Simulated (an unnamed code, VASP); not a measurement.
**One calculation of SrTiO3, two programs**

```
Sr Ti O
1.0
     3.77064   -0.12950   -0.11596
    -0.12950    3.96275    0.47714
    -0.11596    0.47714    4.12354
Sr Ti O
1 1 3
Cartesian
  -0.6161 0.0129 0.1018
  1.7224 2.3992 2.0989
  0.0952 2.2407 2.2302
  2.0137 -0.2197 2.2107
  2.0726 2.0325 0.0855
```

Change from the starting cell: all atoms moved at random (sigma 0.3 Å a component), cell strained at random (sigma 0.05).

Alike in both runs: task single point; functional PBEsol; k mesh 8 × 8 × 8; occupations gaussian, width 0.05 eV; no spin polarisation.

|  | VASP | unnamed code |
| --- | --- | --- |
| version | VASP 6.6.1 | unnamed code |
| potentials or method | VASP PAW PBE potentials, release 64 (Sr_sv, Ti_sv, O) | scalar-relativistic, plane waves, PAW |
| plane-wave cutoff (eV) | 520 | 420 |
| valence electrons in the cell | 40 | 40 |

|  | VASP | unnamed code | unnamed code less VASP |
| --- | --- | --- | --- |
| gap on the k mesh at the Fermi level (eV) | 2.48 | 2.52 | +0.032 |
| least direct gap on the mesh (eV) | 2.72 | 2.74 | +0.026 |
| pressure (GPa) | 51.6 | 48.5 | -3.17 |
| traceless stress, the component that is largest in VASP (GPa) | 26.64 | 23.36 | -3.284 |
| rms of the force components (eV/Å) | 6.768 | 6.248 | -0.5200 |

VASP's potentials were made for PBE, not for PBEsol. Atom by atom the forces differ by 0.571 eV/Å (rms over components). Both programs put the cell under a high pressure, so it lies far from rest at this level.

How long it took:

- unnamed code: 27 s of wall time on 2 threads of an Arm Neoverse V1, started by `dft run input.yaml --threads 2 --pin off --max-ram 5120MiB --backend cpu --events-out ev --progress --plain --runs-dir out`.

Each run was timed once on a shared host, so it is rough. A time includes anything else that the run computed. The unnamed code was a development build.
